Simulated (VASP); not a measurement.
# KBr (Pmma) in VASP: further runs

KBr is run at these levels: LDA; tasks: single point.

Everything below comes from runs of VASP 6.6.1. Logs are shortened: lines on timing, memory, paths and dates and some standing lists are left out, and cuts for length are marked.

## Step 1: The cell of the first run

It takes space group Pmma (No. 51, orthorhombic). Conventional cell: a = 7.532 Å, b = 3.766 Å, c = 3.766 Å, α = 90.00°, β = 90.00°, γ = 90.00°. Within 4.1 Å of K (site symmetry 2/m) lie 8 Br at 3.08 to 3.46 Å and 6 K at 3.77 Å. Br (site symmetry mm2) has 8 K at 3.08 to 3.46 Å and 6 Br at 3.77 to 3.82 Å within 4.1 Å.

## Step 2: Single point, LDA (atoms displaced along a vibrational mode, the cell strained)

INCAR reads:

```
SYSTEM = KBr
  ALGO = Normal
  EDIFF = 1E-7
  ENCUT = 520
  ISIF = 2
  ISMEAR = 0
  LASPH = .TRUE.
  LCHARG = .FALSE.
  LREAL = .FALSE.
  LWAVE = .FALSE.
  NBANDS = 24
  NELM = 60
  PREC = Accurate
  SIGMA = 0.05
```

KPOINTS reads:

```
k-points
0
G
  6 6 4
  0 0 0
```

POSCAR reads:

```
KBr
1.0
    3.7660509792      0.0000000000      0.0000000000
    0.0000000000      3.7660509792      0.0000000000
    0.0000000000      0.0000000000      7.5321019583
K Br
2 2
Direct
    0.0000000000      0.0000000000      0.0000000000
    0.0000000000      0.0000000000      0.5000000000
    0.4127417919      0.5000000000      0.2500000000
    0.5872582081      0.5000000000      0.7500000000
```

Potentials or basis: VASP PAW LDA potentials, release 64 (K_sv, Br).

Started as:

```sh
cat potpaw_LDA.64/K_sv/POTCAR potpaw_LDA.64/Br/POTCAR > POTCAR
mpirun -np 1 vasp_std > vasp.out
```

OUTCAR:

```text
SYSTEM = KBr
   EDIFF = 1E-7
   ENCUT = 520
   ISIF = 2
   ISMEAR = 0
   LASPH = .TRUE.
   LREAL = .FALSE.
   NELM = 60
   PREC = Accurate

 ion  position               nearest neighbor table
   1  0.000  0.000  0.000-   3 3.08   4 3.08   3 3.08   4 3.08   2 3.77   2 3.77
   2  0.000  0.000  0.500-   3 3.08   4 3.08   3 3.08   4 3.08   1 3.77   1 3.77
   3  0.413  0.500  0.250-   1 3.08   2 3.08   1 3.08   2 3.08
   4  0.587  0.500  0.750-   1 3.08   2 3.08   1 3.08   2 3.08

  LATTYP: Found a simple tetragonal cell.
 ALAT       =     3.7660509792
 C/A-ratio  =     2.0000000000

  Lattice vectors:

 A1 = (   3.7660509792,   0.0000000000,   0.0000000000)
 A2 = (   0.0000000000,   3.7660509792,   0.0000000000)
 A3 = (   0.0000000000,   0.0000000000,   7.5321019583)

Analysis of symmetry for initial positions (statically):
=====================================================================
 Subroutine PRICEL returns:
 Original cell was already a primitive cell.

 Routine SETGRP: Setting up the symmetry group for a
 simple tetragonal supercell.

 Subroutine GETGRP returns: Found  8 space group operations
 (whereof  4 operations were pure point group operations)
 out of a pool of 16 trial point group operations.

The static configuration has the point symmetry C_2h.
 The point group associated with its full space group is D_2h.

Analysis of symmetry for dynamics (positions and initial velocities):
=====================================================================
 Subroutine PRICEL returns:
 Original cell was already a primitive cell.

 Routine SETGRP: Setting up the symmetry group for a
 simple tetragonal supercell.

 Subroutine GETGRP returns: Found  8 space group operations
 (whereof  4 operations were pure point group operations)
 out of a pool of 16 trial point group operations.

The dynamic configuration has the point symmetry C_2h.
 The point group associated with its full space group is D_2h.

 Subroutine INISYM returns: Found  8 space group operations
 (whereof  4 operations are pure point group operations),
 and found     1 'primitive' translations

----------------------------------------------------------------------------------------

                                     Primitive cell

  volume of cell :     106.8289

  direct lattice vectors                    reciprocal lattice vectors
     3.766050979  0.000000000  0.000000000     0.265530128  0.000000000  0.000000000
     0.000000000  3.766050979  0.000000000     0.000000000  0.265530128  0.000000000
     0.000000000  0.000000000  7.532101958     0.000000000  0.000000000  0.132765064

  length of vectors
[... 84 lines left out ...]
   ENCUT  =  520.0 eV  38.22 Ry    6.18 a.u.   7.00  7.00 14.00*2*pi/ulx,y,z
   NELM   =     60;   NELMIN=  2; NELMDL= -5     # of ELM steps
   EDIFF  = 0.1E-06   stopping-criterion for ELM
   LREAL  =      F    real-space projection
   EDIFFG = 0.1E-05   stopping-criterion for IOM
   NSW    =      0    number of steps for IOM
   IBRION =     -1    ionic relax: 0-MD 1-quasi-New 2-CG
   NFREE  =      0    steps in history (QN), initial steepest desc. (CG)
   ISIF   =      2    stress and relaxation
   ISYM   =      2    0-nonsym 1-usesym 2-fastsym
   POTIM  = 0.5000    time-step for ionic-motion
   TEBEG  =    0.0;   TEEND  =   0.0 temperature during run
   PSTRESS=    0.0 pullay stress
   NELECT =      32.0000    total number of electrons
   NUPDOWN=      -1.0000    fix difference up-down
   EMIN   =  10.00;   EMAX   =-10.00  energy-range for DOS
   EFERMI =   0.00;   METHOD = LEGACY
   ISMEAR =     0;   SIGMA  =   0.05  broadening in eV -4-tet -1-fermi 0-gaus
   EFERMI_NEDOS =   21; number of points for ismear=-14 and -15
   IALGO  =     38    algorithm
   IMIX   =      4    mixing-type and parameters
     AMIX     =   0.40;   BMIX     =  1.00
     AMIX_MAG =   1.60;   BMIX_MAG =  1.00
  volume/ion in A,a.u.               =      26.71       180.23
  Fermi-wavevector in a.u.,A,eV,Ry     =   1.095373  2.069955 16.324837  1.199842
  Thomas-Fermi vector in A             =   2.231695
   LORBIT       =      0    0 simple, 1 ext, 2 COOP (PROOUT), +10 PAW based schemes
   GGA     = CA    functional components
   LHFCALC =     F    Hartree Fock is set to
   AEXX    =    0.0000 exact exchange contribution
   IVDW    =     0    specifies the selected vdW correction
   LEPSILON=     F    determine dielectric tensor
   LRPA    =     F    only Hartree local field effects (RPA)
 non-spin polarized calculation
 Gauss-broadening in eV      SIGMA  =   0.05
  energy-cutoff  :      520.00
  volume of cell :      106.83
 maximum number of plane-waves:      2924
   NGX = 15   NGY = 15   NGZ = 29

 number of electron      31.9999997 magnetization

 Free energy of the ion-electron system (eV)
  ---------------------------------------------------
  ext. energy  EPLUGINS =         0.00000000
  ---------------------------------------------------
  free energy    TOTEN  =       -13.37597836 eV

  energy without entropy =      -13.37597836  energy(sigma->0) =      -13.37597836

 E-fermi :   0.5323     XC(G=0):  -9.2138

 val. band max:        0.2795599337   @ k =   0.5000   0.0000   0.0000
 cond. band min:       4.5257215606   @ k =   0.0000   0.0000   0.0000
 fundamental gap:      4.2461616270
 Fermi energy:         0.5323323783

 k-point     1 :       0.0000    0.0000    0.0000
  band No.  band energies     occupation
      1     -27.7268      2.00000
      2     -27.6966      2.00000
      3     -13.3164      2.00000
      4     -13.0276      2.00000
      5     -11.3946      2.00000
      6     -11.3779      2.00000
[... 637 lines left out ...]
     23       9.1122      0.00000
     24       9.3284      0.00000

 [... further k-points ...]
[... 5 lines left out ...]
  --------------------------------------------------------------------------------------
  -------------------------------------------------------------------------------------
  Total        1.4395362      1.9878404      1.7268197      0.0000000      0.0000000      0.0000000
  in kB       21.5896002     29.8128510     25.8981650      0.0000000      0.0000000      0.0000000
  external PRESSURE =      25.7668721 kB  Pullay stress =       0.0000000 kB

 VOLUME and BASIS-vectors are now :
 -----------------------------------------------------------------------------
  energy-cutoff  :      520.00
  volume of cell :      106.83
      direct lattice vectors                 reciprocal lattice vectors
     3.766050979  0.000000000  0.000000000     0.265530128  0.000000000  0.000000000
     0.000000000  3.766050979  0.000000000     0.000000000  0.265530128  0.000000000
     0.000000000  0.000000000  7.532101958     0.000000000  0.000000000  0.132765064

 POSITION                                       TOTAL-FORCE (eV/Angst)
 -----------------------------------------------------------------------------------
      0.00000      0.00000      0.00000         0.000000      0.000000      0.000000
      0.00000      0.00000      3.76605         0.000000      0.000000      0.000000
      1.55441      1.88303      1.88303         0.469146     -0.000000      0.000000
      2.21164      1.88303      5.64908        -0.469146      0.000000      0.000000
 -----------------------------------------------------------------------------------
    total drift:                                0.000000      0.000000      0.000000

  FREE ENERGIE OF THE ION-ELECTRON SYSTEM (eV)
  ---------------------------------------------------
  free  energy   TOTEN  =       -13.3759783607 eV

  energy  without entropy=      -13.3759783607  energy(sigma->0) =      -13.37597836
```

OSZICAR:

```text
N       E                     dE             d eps       ncg     rms          rms(c)
DAV:   1     0.239744517788E+03    0.23974E+03   -0.14415E+04  2304   0.121E+03
DAV:   2     0.526416585408E+01   -0.23448E+03   -0.21882E+03  2784   0.332E+02
DAV:   3    -0.132600376927E+02   -0.18524E+02   -0.18412E+02  3808   0.774E+01
DAV:   4    -0.137291388960E+02   -0.46910E+00   -0.46779E+00  3352   0.120E+01
DAV:   5    -0.137385108364E+02   -0.93719E-02   -0.93707E-02  3424   0.153E+00    0.647E+00
DAV:   6    -0.134351284176E+02    0.30338E+00   -0.41005E-01  2864   0.308E+00    0.467E+00
DAV:   7    -0.133793267932E+02    0.55802E-01   -0.34517E-01  2920   0.293E+00    0.147E+00
DAV:   8    -0.133759449039E+02    0.33819E-02   -0.86597E-02  3160   0.177E+00    0.294E-01
DAV:   9    -0.133759926139E+02   -0.47710E-04   -0.21519E-03  3080   0.257E-01    0.152E-01
DAV:  10    -0.133759972528E+02   -0.46390E-05   -0.37603E-04  3192   0.918E-02    0.410E-02
DAV:  11    -0.133759777773E+02    0.19476E-04   -0.87402E-05  3096   0.487E-02    0.685E-03
DAV:  12    -0.133759783008E+02   -0.52351E-06   -0.46938E-06  2944   0.141E-02    0.298E-03
DAV:  13    -0.133759783607E+02   -0.59896E-07   -0.33377E-07  2888   0.290E-03
   1 F= -.13375978E+02 E0= -.13375978E+02  d E =-.327838E-14
```

Run time: 2.9 min. Hardware: 1 thread of Intel Xeon 8259CL, shared host; peak memory 0.21 GiB.

What came out:

```
Free energy            : -13.3760 eV
Pressure               : 2.6 GPa
Largest force          : 0.469 eV/Å
Band gap on the k mesh : 4.25 eV (least direct gap 4.50 eV)
```

Forces on the atoms (eV/Å):
```
K    0.000  0.000  0.000
K    0.000  0.000  0.000
Br   0.469  0.000  0.000
Br  -0.469  0.000  0.000
```

Stress tensor (GPa, compression positive):
```
2.16 0.00 0.00
0.00 2.98 0.00
0.00 0.00 2.59
```

Levels at points of the mesh, in eV from the valence-band top:
```
           k point  band 12  band 13  band 14  band 15  band 16  band 17  band 18  band 19  band 20  band 21
(0.00, 0.00, 0.00)    -0.44    -0.44    -0.38    -0.32    -0.25     4.25     5.18     5.51     6.70     6.94
(0.50, 0.00, 0.00)    -1.88    -1.73    -0.59    -0.42     0.00     5.17     6.28     6.86     7.18     7.91
(0.00, 0.50, 0.00)    -1.80    -1.76    -0.54    -0.28    -0.01     4.96     6.31     6.62     7.04     7.61
(0.50, 0.50, 0.00)    -2.11    -2.04    -1.79    -1.77    -0.10     4.89     6.44     7.38     7.58     7.75
(0.00, 0.00, 0.50)    -1.74    -0.38    -0.38    -0.33    -0.33     5.55     5.55     5.88     5.88     6.85
(0.50, 0.00, 0.50)    -2.36    -1.13    -1.13    -0.22    -0.22     5.91     5.91     6.87     6.87     8.61
(0.00, 0.50, 0.50)    -2.29    -1.26    -1.26    -0.09    -0.09     6.00     6.00     6.79     6.79     8.56
(0.50, 0.50, 0.50)    -1.97    -1.95    -1.95    -1.18    -1.18     5.92     5.92     7.21     7.21     7.78
```

Caveat: the cell differs from its parent crystal (atoms displaced along a vibrational mode, the cell strained).

## Step 3: Single point, LDA (atoms displaced along a vibrational mode, the cell strained)

INCAR reads:

```
SYSTEM = KBr
ALGO = Normal
EDIFF = 1E-6
ENCUT = 520
ISIF = 2
ISMEAR = 0
LASPH = .True.
LCHARG = .True.
LELF = .True.
LREAL = .False.
LVHAR = .True.
LWAVE = .False.
NBANDS = 24
NELM = 60
PREC = Accurate
SIGMA = 0.05
```

KPOINTS reads:

```
k-points
0
Gamma
  6 6 4
  0 0 0
```

POSCAR, as its differences from that of step 2:

```diff
@@ -10,3 +10,3 @@
     0.0000000000      0.0000000000      0.5000000000
-    0.4127417919      0.5000000000      0.2500000000
-    0.5872582081      0.5000000000      0.7500000000
+    0.3545696532      0.5000000000      0.2500000000
+    0.6454303468      0.5000000000      0.7500000000
```

Potentials or basis: VASP PAW LDA potentials, release 64 (K_sv, Br).

Started as:

```sh
cat potpaw_LDA.64/K_sv/POTCAR potpaw_LDA.64/Br/POTCAR > POTCAR
mpirun -np 1 vasp_std > vasp.out
```

It took 3 min on 1 thread of Intel Xeon 8259CL, shared host; peak memory 0.21 GiB.

It converged, with:

```yaml
Free_energy: -13.0967 eV
Pressure: 4.4 GPa
Largest_force: 0.806 eV/Å
Band_gap_on_the_k_mesh: 4.19 eV (least direct gap 4.36 eV)
```

Forces on the atoms (eV/Å):
```
K    0.000  0.000  0.000
K    0.000  0.000  0.000
Br   0.806  0.000  0.000
Br  -0.806  0.000  0.000
```

Stress tensor (GPa, compression positive):
```
3.01 0.00 0.00
0.00 5.58 0.00
0.00 0.00 4.76
```

Levels at points of the mesh, in eV from the valence-band top:
```csv
k point,band 13,band 14,band 15,band 16,band 17,band 18,band 19,band 20
"(0.00, 0.00, 0.00)",-0.53,-0.46,-0.31,-0.17,4.19,5.09,5.97,6.47
"(0.50, 0.00, 0.00)",-1.53,-0.92,-0.51,-0.03,5.58,6.12,6.91,7.35
"(0.00, 0.50, 0.00)",-1.63,-0.78,-0.18,-0.05,5.10,6.22,6.33,7.00
"(0.50, 0.50, 0.00)",-1.95,-1.73,-1.66,-0.27,4.90,6.52,7.04,7.11
"(0.00, 0.00, 0.50)",-0.45,-0.45,-0.34,-0.34,5.46,5.46,6.10,6.10
"(0.50, 0.00, 0.50)",-1.07,-1.07,-0.28,-0.28,5.77,5.77,6.92,6.92
"(0.00, 0.50, 0.50)",-1.32,-1.32,-0.02,-0.02,5.95,5.95,6.76,6.76
"(0.50, 0.50, 0.50)",-1.92,-1.92,-1.16,-1.16,5.81,5.81,6.81,6.81
```

Caveat: the cell differs from its parent crystal (atoms displaced along a vibrational mode, the cell strained); the cell stands under pressure. A k mesh can miss the band edges.
